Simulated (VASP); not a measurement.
Write the native input for VASP 6.6.1 that does the following.

- Task: single point
- Functional: PBE
- Potentials or basis: VASP PAW PBE potentials, release 64 (Ti_sv, Se)
- Cutoff: 500 eV
- k mesh: 6 × 6 × 6
- Occupations: gaussian, width 0.05 eV
- Spin: collinear spin, ferrimagnetic start
- Starting moments: [1.92, -0.04] μB
- Hubbard terms: Ti d U = 7.0 eV
- Dipole correction: no
- Further INCAR settings: ALGO = Normal; EDIFF = 1e-06; NBANDS = 20

The structure of TiSe lies in POSCAR:

```
TiSe
1.0
    3.4034008100      0.0000000000      0.0000000000
    0.0000000000      3.4034008100      0.0000000000
    0.0000000000      0.0000000000      3.4034008100
Ti Se
1 1
Direct
    0.0000000000      0.0000000000      0.0000000000
    0.5000000000      0.5000000000      0.5000000000
```

These files were run (other wordings do the same):

INCAR

```
SYSTEM = TiSe
PREC     = Accurate       ! precision mode
ENCUT    = 500            ! plane-wave cutoff, eV
EDIFF    = 1E-6           ! SCF threshold, eV
ISMEAR   = 0              ! smearing method
SIGMA    = 0.05           ! smearing width, eV
LREAL    = .False.        ! projectors in reciprocal space
LASPH    = .True.         ! aspherical terms in the spheres
NELM     = 200            ! most SCF steps
ALGO     = Normal         ! electronic algorithm
ISIF     = 2              ! what is computed and relaxed
LWAVE    = .False.        ! write WAVECAR
LCHARG   = .True.         ! write CHGCAR
ISPIN    = 2              ! spin polarisation
MAGMOM   = 1.92 -0.04     ! initial moments
LORBIT   = 11             ! projections on sites
LMAXMIX  = 4              ! l up to which the mixer works
LDAU     = .True.         ! DFT+U
LDAUTYPE = 2            
LDAUL    = 2 -1           ! shell
LDAUU    = 7 0            ! U, eV
LDAUJ    = 0 0          
LDAUPRINT= 1            
GGA      = PE             ! functional
LELF     = .True.         ! ELF
LVHAR    = .True.       
NBANDS   = 20             ! bands
GGA_COMPAT= .False.
```

KPOINTS

```
regular mesh
0
Gamma
  6 6 6
  0 0 0
```

Potentials or basis: VASP PAW PBE potentials, release 64 (Ti_sv, Se).

The run is started by

```bash
$ cat potpaw_PBE.64/Ti_sv/POTCAR potpaw_PBE.64/Se/POTCAR > POTCAR
$ mpirun -np 1 vasp_std > vasp.out
```

It gave:

- Pressure: 6.5 GPa
- Band gap on the k mesh: 0.14 eV, direct
- Net moment: 2.00 μB per cell
- Site moments: Ti +1.72; Se -0.03 μB
- Valence electrons inside the program's atomic spheres: Ti 10.07; Se 3.95

It took 38 s on 1 thread of Intel(R) Xeon(R) Platinum 8488C (Sapphire Rapids), with other jobs on the host, peak memory 0.18 GiB.
